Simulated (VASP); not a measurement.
Input of a VASP 6.6.1 run:

The input INCAR:

```
SYSTEM = Mg5Te3
PREC = Accurate ; ENCUT = 600
EDIFF = 1E-7 ; ISMEAR = 0
SIGMA = 0.1 ; LREAL = .FALSE.
LASPH = .TRUE. ; NELM = 120
ALGO = Normal ; ISIF = 4
LWAVE = .FALSE. ; LCHARG = .FALSE.
GGA = PE ; IBRION = 2
NSW = 50 ; EDIFFG = -0.01
GGA_COMPAT = .FALSE. ; NELMIN = 4
```

File KPOINTS:

```
Automatic mesh
0
G
  6 6 6
  0 0 0
```

Contents of POSCAR:

```
Mg5Te3
1.0
    4.1460397534      2.3937171677      3.7131184298
   -4.1460397534      2.3937171677      3.7131184298
    0.0000000000     -4.7874343354      3.7131184298
Mg Te
5 3
Direct
    0.7520081814      0.1462270032      0.7520081814
    0.7520081814      0.7520081814      0.1462270032
    0.1462270032      0.7520081814      0.7520081814
    0.6739142890      0.6739142890      0.6739142890
    0.1178403962      0.1178403962      0.1178403962
    0.4440098865      0.9912816256      0.4440098865
    0.4440098865      0.4440098865      0.9912816256
    0.9912816256      0.4440098865      0.4440098865
```

Potentials or basis: VASP PAW PBE potentials, release 64 (Mg, Te).

Launch:

```sh
$ cat potpaw_PBE.64/Mg/POTCAR potpaw_PBE.64/Te/POTCAR > POTCAR
$ mpirun -np 1 vasp_std > vasp.out
```

(1) Predict the band gap on the k mesh.

Answers

(1) zero (bands 14 and 15 overlap by 0.51 eV).

Caveat: semilocal functionals underestimate gaps, and a narrow one can read as zero; spin-orbit coupling is left out, which moves the levels of the heavy elements.

Time and hardware: the PBE cell relaxation behind this (8 atoms in its input) needed 10 min of wall time on one MPI rank of virtual AMD Turin. The host was shared, so the time is rough.
